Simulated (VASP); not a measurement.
# Mg in VASP: single point with PBE+D4

Aim: the single point of Mg with PBE+D4.

Everything below comes from runs of VASP 6.6.1. Logs are shortened: lines on timing, memory, paths and dates and some standing lists are left out, and cuts for length are marked.

### Step 1. The cell of the first run

The cell holds a sheet with vacuum, 2 atoms: a = 2.962 Å, b = 2.962 Å, c = 30.104 Å, α = 90.00°, β = 90.00°, γ = 90.00°.

### Step 2. Single point, PBE+D4

Contents of INCAR:

```
PREC     = Accurate       # precision mode
ENCUT    = 520            # plane-wave cutoff, eV
EDIFF    = 1E-6           # SCF threshold, eV
ISMEAR   = 0              # smearing method
SIGMA    = 0.1            # smearing width, eV
LREAL    = F              # projectors in reciprocal space
LASPH    = T              # aspherical terms in the spheres
NELM     = 120            # most SCF steps
ALGO     = Normal         # electronic algorithm
ISIF     = 2              # what is computed and relaxed
LWAVE    = F              # write WAVECAR
LCHARG   = F              # write CHGCAR
LDIPOL   = T            
IDIPOL   = 3            
DIPOL    = 0.5 0.5 0.282
GGA      = PE             # functional
IVDW     = 13             # dispersion correction
NBANDS   = 9              # bands
GGA_COMPAT= F            
NELMDL   = -8
```

Contents of KPOINTS:

```
regular mesh
0
Gamma
  18 18 1
```

Contents of POSCAR:

```
Mg
1.0
    2.9622760460      0.0000000000      0.0000000000
    0.0000000000      2.9622760460      0.0000000000
    0.0000000000      0.0000000000     30.1037912955
Mg
2
Direct
    0.0000000000      0.0000000000      0.2309623807
    0.0000000000      0.0000000000      0.3337505431
```

Potentials or basis: VASP PAW PBE potentials, release 64 (Mg).

Command:

```console
$ cat potpaw_PBE.64/Mg/POTCAR > POTCAR
$ mpirun -np 1 vasp_std > vasp.out
```

OUTCAR:

```text
PREC = Accurate
   ENCUT = 520
   EDIFF = 1E-6
   ISMEAR = 0
   LREAL = F
   LASPH = T
   NELM = 120
   ISIF = 2
   GGA = PE
   IVDW = 13
   NELMDL = -8

 ion  position               nearest neighbor table
   1  0.000  0.000  0.231-   2 3.09
   2  0.000  0.000  0.334-   1 3.09

  LATTYP: Found a simple tetragonal cell.
 ALAT       =     2.9622760460
 C/A-ratio  =    10.1623855536

  Lattice vectors:

 A1 = (   2.9622760460,   0.0000000000,   0.0000000000)
 A2 = (   0.0000000000,   2.9622760460,   0.0000000000)
 A3 = (   0.0000000000,   0.0000000000,  30.1037912955)

Analysis of symmetry for initial positions (statically):
=====================================================================
 Subroutine PRICEL returns:
 Original cell was already a primitive cell.

 Routine SETGRP: Setting up the symmetry group for a
 simple tetragonal supercell.

 Subroutine GETGRP returns: Found 16 space group operations
 (whereof  8 operations were pure point group operations)
 out of a pool of 16 trial point group operations.

The static configuration has the point symmetry C_4v.
 The point group associated with its full space group is D_4h.

Analysis of symmetry for dynamics (positions and initial velocities):
=====================================================================
 Subroutine PRICEL returns:
 Original cell was already a primitive cell.

 Routine SETGRP: Setting up the symmetry group for a
 simple tetragonal supercell.

 Subroutine GETGRP returns: Found 16 space group operations
 (whereof  8 operations were pure point group operations)
 out of a pool of 16 trial point group operations.

The dynamic configuration has the point symmetry C_4v.
 The point group associated with its full space group is D_4h.

 Subroutine INISYM returns: Found 16 space group operations
 (whereof  8 operations are pure point group operations),
 and found     1 'primitive' translations

----------------------------------------------------------------------------------------

                                     Primitive cell

  volume of cell :     264.1632

  direct lattice vectors                    reciprocal lattice vectors
     2.962276046  0.000000000  0.000000000     0.337578262  0.000000000  0.000000000
     0.000000000  2.962276046  0.000000000     0.000000000  0.337578262  0.000000000
     0.000000000  0.000000000 30.103791295     0.000000000  0.000000000  0.033218407

  length of vectors
     2.962276046  2.962276046 30.103791295     0.337578262  0.337578262  0.033218407

  position of ions in fractional coordinates (direct lattice)
     0.000000000  0.000000000  0.230962381
     0.000000000  0.000000000  0.333750543

  ion indices of the primitive-cell ions
   primitive index   ion index
                 1           1
                 2           2

----------------------------------------------------------------------------------------

 KPOINTS: regular mesh

Automatic generation of k-mesh.
 Grid dimensions read from file:
 generate k-points for:   18   18    1

 Generating k-lattice:

  Cartesian coordinates                     Fractional coordinates (reciprocal lattice)
     0.018754348  0.000000000  0.000000000     0.055555556  0.000000000  0.000000000
     0.000000000  0.018754348  0.000000000     0.000000000  0.055555556  0.000000000
     0.000000000  0.000000000  0.033218407     0.000000000  0.000000000  1.000000000

  Length of vectors
     0.018754348  0.018754348  0.033218407

  Shift w.r.t. Gamma in fractional coordinates (k-lattice)
     0.000000000  0.000000000  0.000000000

 Subroutine IBZKPT returns following result:
 ===========================================

 Found     55 irreducible k-points:

 Following reciprocal coordinates:
            Coordinates               Weight
  0.000000  0.000000  0.000000      1.000000
  0.055556  0.000000  0.000000      4.000000
  0.111111  0.000000  0.000000      4.000000
  0.166667  0.000000  0.000000      4.000000
  0.222222  0.000000  0.000000      4.000000
  0.277778  0.000000  0.000000      4.000000
[... 16 lines left out ...]
  0.277778  0.111111  0.000000      8.000000
  0.333333  0.111111  0.000000      8.000000
 [... further k-points ...]
   k-points           NKPTS =     55   k-points in BZ     NKDIM =     55   number of bands    NBANDS=      9
   number of dos      NEDOS =    301   number of ions     NIONS =      2
   total plane-waves  NPLWV = 129024
   dimension x,y,z NGX =    24 NGY =   24 NGZ =  224
   dimension x,y,z NGXF=    48 NGYF=   48 NGZF=  448
   ions per type =               2
   NGX,Y,Z   is equivalent  to a cutoff of  13.47, 13.47, 12.37 a.u.
   NGXF,Y,Z  is equivalent  to a cutoff of  26.94, 26.94, 24.74 a.u.
 SYSTEM =  unknown system
   PREC   = accura    normal or accurate (medium, high low for compatibility)
   ISTART =      0    job   : 0-new  1-cont  2-samecut
   ICHARG =      2    charge: 1-file 2-atom 10-const
   ISPIN  =      1    spin polarized calculation?
   LNONCOLLINEAR =      F non collinear calculations
   LSORBIT =      F    spin-orbit coupling
   LASPH  =      T    aspherical Exc in radial PAW
   ENCUT  =  520.0 eV  38.22 Ry    6.18 a.u.   5.51  5.51 55.97*2*pi/ulx,y,z
   NELM   =    120;   NELMIN=  2; NELMDL= -8     # of ELM steps
   EDIFF  = 0.1E-05   stopping-criterion for ELM
   LREAL  =      F    real-space projection
   EDIFFG = 0.1E-04   stopping-criterion for IOM
   NSW    =      0    number of steps for IOM
   IBRION =     -1    ionic relax: 0-MD 1-quasi-New 2-CG
   NFREE  =      0    steps in history (QN), initial steepest desc. (CG)
   ISIF   =      2    stress and relaxation
   ISYM   =      2    0-nonsym 1-usesym 2-fastsym
   POTIM  = 0.5000    time-step for ionic-motion
   TEBEG  =    0.0;   TEEND  =   0.0 temperature during run
   PSTRESS=    0.0 pullay stress
   NELECT =       4.0000    total number of electrons
   NUPDOWN=      -1.0000    fix difference up-down
   EMIN   =  10.00;   EMAX   =-10.00  energy-range for DOS
   EFERMI =   0.00;   METHOD = LEGACY
   ISMEAR =     0;   SIGMA  =   0.10  broadening in eV -4-tet -1-fermi 0-gaus
   EFERMI_NEDOS =   21; number of points for ismear=-14 and -15
   IALGO  =     38    algorithm
   IMIX   =      4    mixing-type and parameters
     AMIX     =   0.40;   BMIX     =  1.00
     AMIX_MAG =   1.60;   BMIX_MAG =  1.00
  volume/ion in A,a.u.               =     132.08       891.33
  Fermi-wavevector in a.u.,A,eV,Ry     =   0.405015  0.765367  2.231857  0.164037
  Thomas-Fermi vector in A             =   1.357029
   LORBIT       =      0    0 simple, 1 ext, 2 COOP (PROOUT), +10 PAW based schemes
   GGA     = PE    functional components
   LHFCALC =     F    Hartree Fock is set to
   AEXX    =    0.0000 exact exchange contribution
   IVDW    =    13    specifies the selected vdW correction
   LEPSILON=     F    determine dielectric tensor
   LRPA    =     F    only Hartree local field effects (RPA)
 non-spin polarized calculation
 Gauss-broadening in eV      SIGMA  =   0.10
  energy-cutoff  :      520.00
  volume of cell :      264.16
 maximum number of plane-waves:      7207
 NGX is ok and might be reduce to    24

 dipolmoment           0.000000      0.000000     -0.000003 electrons x Angstroem

 number of electron       4.0000000 magnetization

 dipolmoment           0.000000      0.000000      0.000001 electrons x Angstroem

 Free energy of the ion-electron system (eV)
  ---------------------------------------------------
  ext. energy  EPLUGINS =         0.00000000
  ---------------------------------------------------
  free energy    TOTEN  =        -1.83679415 eV

  energy without entropy =       -1.83144843  energy(sigma->0) =       -1.83412129

 E-fermi :  -2.6111     XC(G=0):  -2.1450

 val. band max:       -2.6169141610   @ k =   0.1667   0.1667   0.0000
 cond. band min:      -2.6081748817   @ k =   0.5000   0.0000   0.0000
 fundamental gap:      0.0087392792
 Fermi energy:        -2.6110888259

 k-point     1 :       0.0000    0.0000    0.0000
  band No.  band energies     occupation
      1      -8.2314      2.00000
      2      -6.6054      2.00000
      3      -3.5116      2.00000
      4      -0.7874      0.00000
      5       0.7204      0.00000
      6       1.2422      0.00000
      7       1.2706      0.00000
      8       1.9603      0.00000
      9       2.0898      0.00000

 k-point     2 :       0.0556    0.0000    0.0000
  band No.  band energies     occupation
      1      -8.1786      2.00000
      2      -6.5526      2.00000
      3      -3.4618      2.00000
      4      -0.7364      0.00000
      5       0.7721      0.00000
      6       1.2946      0.00000
      7       1.3232      0.00000
      8       2.0126      0.00000
      9       2.1412      0.00000

 k-point     3 :       0.1111    0.0000    0.0000
  band No.  band energies     occupation
      1      -8.0203      2.00000
      2      -6.3942      2.00000
      3      -3.3124      2.00000
      4      -0.5835      0.00000
      5       0.9264      0.00000
      6       1.4518      0.00000
      7       1.4808      0.00000
      8       2.1693      0.00000
      9       2.2929      0.00000

 k-point     4 :       0.1667    0.0000    0.0000
  band No.  band energies     occupation
      1      -7.7571      2.00000
      2      -6.1311      2.00000
      3      -3.0640      2.00000
      4      -0.3302      0.00000
      5       1.1772      0.00000
      6       1.7132      0.00000
      7       1.7412      0.00000
      8       2.4296      0.00000
      9       2.4999      0.00000

 k-point     5 :       0.2222    0.0000    0.0000
  band No.  band energies     occupation
      1      -7.3898      2.00000
      2      -5.7643      2.00000
      3      -2.7173      1.86680
      4       0.0194      0.00000
      5       1.3622      0.00000
      6       1.7649      0.00000
      7       2.0751      0.00000
      8       2.1343      0.00000
      9       2.7783      0.00000

 k-point     6 :       0.2778    0.0000    0.0000
  band No.  band energies     occupation
      1      -6.9198      2.00000
      2      -5.2953      2.00000
      3      -2.2755      0.00000
      4       0.2943      0.00000
      5       0.4429      0.00000
      6       1.9317      0.00000
      7       2.0656      0.00000
      8       2.5739      0.00000
      9       2.5970      0.00000
[... 169 lines left out ...]
 k-point    21 :       0.1667    0.1111    0.0000
  band No.  band energies     occupation
      1      -7.5469      2.00000
      2      -5.9212      2.00000
      3      -2.8651      1.99967
      4      -0.1269      0.00000
      5       1.3838      0.00000
      6       1.9228      0.00000
      7       1.9520      0.00000
      8       2.6388      0.00000
      9       2.7060      0.00000

 k-point    22 :       0.2222    0.1111    0.0000
  band No.  band energies     occupation
      1      -7.1804      2.00000
      2      -5.5554      2.00000
      3      -2.5186      0.19089
      4       0.2222      0.00000
      5       1.5544      0.00000
      6       1.9349      0.00000
      7       2.2848      0.00000
      8       2.3391      0.00000
      9       2.9850      0.00000

 k-point    23 :       0.2778    0.1111    0.0000
  band No.  band energies     occupation
      1      -6.7113      2.00000
      2      -5.0877      2.00000
      3      -2.0772      0.00000
      4       0.4744      0.00000
      5       0.6450      0.00000
      6       2.0874      0.00000
      7       2.2651      0.00000
      8       2.7795      0.00000
      9       2.8056      0.00000

 k-point    24 :       0.3333    0.1111    0.0000
  band No.  band energies     occupation
      1      -6.1412      2.00000
      2      -4.5205      2.00000
      3      -1.5657      0.00000
      4      -0.6730      0.00000
      5       0.6920      0.00000
      6       1.4539      0.00000
      7       2.8276      0.00000
      8       3.3476      0.00000
      9       3.3842      0.00000

 [... further k-points ...]

------------------------ aborting loop because EDIFF is reached ----------------------------------------

 vacuum level on the upper side and lower side of the slab       (xc-potential included)        -0.007        -0.007

  DFT-D4 for vdW energy calculation

  Edisp (eV):   -0.18821

  FORCE on cell =-STRESS in cart. coord.  units (eV):
  Direction    XX          YY          ZZ          XY          YZ          ZX
  --------------------------------------------------------------------------------------
  -------------------------------------------------------------------------------------
  Total      -0.21145    -0.21145    -0.11133     0.00000     0.00000     0.00000
  in kB      -1.28248    -1.28248    -0.67521     0.00000     0.00000     0.00000
  external pressure =       -1.08 kB  Pullay stress =        0.00 kB

 VOLUME and BASIS-vectors are now :
 -----------------------------------------------------------------------------
  energy-cutoff  :      520.00
  volume of cell :      264.16
      direct lattice vectors                 reciprocal lattice vectors
     2.962276046  0.000000000  0.000000000     0.337578262  0.000000000  0.000000000
     0.000000000  2.962276046  0.000000000     0.000000000  0.337578262  0.000000000
     0.000000000  0.000000000 30.103791295     0.000000000  0.000000000  0.033218407

 POSITION                                       TOTAL-FORCE (eV/Angst)
 -----------------------------------------------------------------------------------
      0.00000      0.00000      6.95284         0.000000     -0.000000      0.035723
      0.00000      0.00000     10.04716         0.000000      0.000000     -0.035723
 -----------------------------------------------------------------------------------
    total drift:                                0.000000      0.000000      0.000004

  FREE ENERGIE OF THE ION-ELECTRON SYSTEM (eV)
  ---------------------------------------------------
  free  energy   TOTEN  =        -2.0249991795 eV

  energy  without entropy=       -2.0196534521  energy(sigma->0) =       -2.02232632

 vacuum level on the upper side and lower side of the slab         1.172         1.172
```

Wall time 2.4 min (1 thread of Intel Xeon (Emerald Rapids), shared host); peak memory 0.39 GiB.

Results:

- Free energy: -2.0250 eV
- Largest force: 0.036 eV/Å
- Band gap on the k mesh: zero (bands 2 and 3 overlap by 3.06 eV)
- Dispersion energy per atom: -0.094 eV

Forces in eV/Å, atoms in the order of the input:
```
Mg   0.000  0.000  0.036
Mg   0.000  0.000 -0.036
```
